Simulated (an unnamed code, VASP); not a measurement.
# Two plane-wave programs on Hg

File INCAR:

```
SYSTEM = Hg
ALGO = Normal ; EDIFF = 1E-6
EDIFFG = -0.005 ; ENCUT = 600
GGA = PE ; IBRION = 2
ISIF = 3 ; ISMEAR = -1
LASPH = .True. ; LCHARG = .False.
LREAL = .False. ; LWAVE = .False.
NELM = 100 ; NSW = 60
PREC = Accurate ; SIGMA = 0.05
```

File KPOINTS:

```
k-points
0
Gamma
  11 11 11
  0 0 0
```

The input POSCAR:

```
Hg
1.0
    0.0000000000      3.3303445432      3.3303445432
    3.3303445432      0.0000000000      3.3303445432
    3.3303445432      3.3303445432      0.0000000000
Hg
2
Direct
   -0.1250000000     -0.1250000000     -0.1250000000
    0.1250000000      0.1250000000      0.1250000000
```

Input for the unnamed code:

```yaml
crystal:
  lattice:
    - [0.0, 3.3303445432, 3.3303445432]
    - [3.3303445432, 0.0, 3.3303445432]
    - [3.3303445432, 3.3303445432, 0.0]
  atoms:
    - { symbol: Hg, position: [-0.125, -0.125, -0.125] }
    - { symbol: Hg, position: [0.125, 0.125, 0.125] }
kpoints:
  mp_grid: { grid: [11, 11, 11] }
scf:
  occupations: { method: fermi_dirac, width: 0.05 }
hamiltonian:
  xc: pbe
  pseudopotentials: { kind: paw }
output:
  forces: true
  stress: true
  write_density: true
  write_potential: true
  elf: true
  volumetric_format: npy
relax:
  f_tol: 0.005
  max_steps: 40
  cell: {}
```

Alike in both runs: task relaxation of cell and atoms; functional PBE; k mesh 11 × 11 × 11; occupations fermi-dirac, width 0.05 eV; no spin polarisation.

|  | VASP | unnamed code |
| --- | --- | --- |
| version | VASP 6.6.1 | unnamed code |
| potentials or method | VASP PAW PBE potentials, release 64 (Hg) | PAW with the unnamed code's default frozen-core files, scalar-relativistic |
| plane-wave cutoff (eV) | 600 | 420 |
| valence electrons in the cell | 24 | 40 |

The unnamed code gave:

| Quantity | Value |
| --- | --- |
| relaxed volume (Å³/atom) | 56.45 |
| relaxed length of the cell vector where the two differ most in proportion (Å) | 5.425 |

Q: What did VASP give for the same quantities?

A: Relaxed volume (Å³/atom): 57.17; relaxed length of the cell vector where the two differ most in proportion (Å): 5.448.

VASP's potentials hold 24 valence electrons a cell and the unnamed code's 40, so a difference there can come from the potentials and not from the codes.

Neither program's run includes spin-orbit coupling. Noted on VASP's run: the volume moved by over 15 %.

Run times:

- unnamed code: 66 s of wall time on 1 thread of an Arm Neoverse V1, started by `dft run input.yaml --threads 1 --pin off --max-ram 3072MiB --backend cpu --events-out ev --progress --plain --runs-dir out`.

Each time is that of a single run on a shared host, so it is rough. The unnamed code's time covers its whole relaxation, of 13 steps. The unnamed code was a development build. These times show the scale of the cost.
